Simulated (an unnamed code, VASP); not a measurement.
# Ni: VASP beside the unnamed code

```
CELL_PARAMETERS angstrom
3.11341 0.00000 0.00000
-1.55671 2.69629 0.00000
0.00000 0.00000 5.13713
ATOMIC_POSITIONS crystal
Ni 0.33333 0.66667 0.43750
Ni 0.66667 0.33333 0.93750
Ni 0.66667 0.33333 0.56250
Ni 0.33333 0.66667 0.06250
```

Alike in both runs: task single point; functional PBE; k mesh 6 × 6 × 4; occupations gaussian, width 0.1 eV; collinear spin.

|  | VASP | unnamed code |
| --- | --- | --- |
| version | VASP 6.6.1 | unnamed code |
| potentials or method | VASP PAW PBE potentials, release 64 (Ni) | scalar-relativistic, plane waves, PAW |
| plane-wave cutoff (eV) | 520 | 420 |
| valence electrons in the cell | 40 | 72 |

```tsv
	VASP	unnamed code	unnamed code less VASP
gap on the k mesh at the Fermi level (eV)	none	none	-
rms of the force components (eV/Å)	0.121	0.147	+0.0257
net moment per atom (μB)	0.76	0.76	+0.003
size of the moment on the site where the two differ most (μB)	0.73	0.76	+0.033
```

Site moments also hang on the region over which each program counts them. Atom by atom the forces differ by 0.026 eV/Å (rms over components). A gap of «none» marks a metal or a gap that the smearing closes. VASP's potentials hold 40 valence electrons a cell and the unnamed code's 72, so a difference there can come from the potentials and not from the codes.

The k mesh is coarse, so the values compare programs but aren't converged.
